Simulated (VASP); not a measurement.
Here is a VASP 6.6.1 calculation.

The input INCAR:

```
  PREC = Accurate
  ENCUT = 500
  EDIFF = 1E-6
  ISMEAR = 0
  SIGMA = 0.1
  LREAL = False
  LASPH = True
  NELM = 120
  ALGO = Normal
  ISIF = 2
  LWAVE = False
  LCHARG = False
  GGA = PE
  NBANDS = 16
  GGA_COMPAT = False
```

Contents of KPOINTS:

```
regular mesh
0
Gamma
  6 6 6
```

File POSCAR:

```
CdS
1.0
    0.0000000000      2.9429534600      2.9429534600
    2.9429534600      0.0000000000      2.9429534600
    2.9429534600      2.9429534600      0.0000000000
Cd S
1 1
Direct
    0.0000000000      0.0000000000      0.0000000000
    0.2500000000      0.2500000000      0.2500000000
```

Potentials or basis: VASP PAW PBE potentials, release 64 (Cd, S).

Command:

```console
$ cat potpaw_PBE.64/Cd/POTCAR potpaw_PBE.64/S/POTCAR > POTCAR
$ mpirun -np 1 vasp_std > vasp.out
```

Problem. Predict the band gap on the k mesh.

Solution. 1.09 eV.

Problem. What does it give for the pressure?

Solution. 1.5 GPa.

The PBE single point behind this (2 atoms in its input) took 34 s of wall time on one MPI rank of Intel Xeon (Emerald Rapids). The host was shared with other jobs, which can slow a run.
